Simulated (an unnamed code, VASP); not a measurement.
One calculation of PtSe2, two programs

```
CELL_PARAMETERS angstrom
3.70618 0.00000 0.00000
-1.85309 3.20965 0.00000
0.00000 0.00000 22.80020
ATOMIC_POSITIONS crystal
Pt 0.00000 0.00000 0.25548
Pt 0.00000 0.16667 0.52127
Se 0.33333 0.66667 0.31360
Se 0.66667 0.33333 0.19737
Se 0.66667 0.50000 0.57939
Se 0.33333 0.83333 0.46316
```

Alike in both runs: task single point; functional PBE; dispersion D3(BJ); k mesh 9 × 9 × 1; occupations gaussian, width 0.05 eV; collinear spin.

```csv
,VASP,unnamed code
version,VASP 6.6.1,unnamed code
potentials or method,"VASP PAW PBE potentials, release 64 (Pt, Se)","scalar-relativistic, plane waves, PAW"
plane-wave cutoff (eV),400,420
valence electrons in the cell,44,100
```

VASP gave:

```
gap on the k mesh at the Fermi level (eV) : 0.78
rms of the force components (eV/Å)        : 0.037
```

**Question.** Which values does the unnamed code return?

**Answer.** gap on the k mesh at the Fermi level (eV): 0.79; rms of the force components (eV/Å): 0.037.

VASP's potentials hold 44 valence electrons a cell and the unnamed code's 100, so a difference there can come from the potentials and not from the codes. The unnamed code's warnings: no starting moments, stability check not made.

Neither program's run includes spin-orbit coupling.

How long it took:

- unnamed code: 63 s of wall time on 1 thread of an Intel Xeon 6975P-C (Granite Rapids), started by `dft run input.yaml --threads 1 --pin off --max-ram 3072MiB --backend cpu --events-out ev --progress --plain --runs-dir out`.

Each run was timed once on a shared host, so it is rough. A run may also have computed things that aren't shown. The unnamed code was a development build.
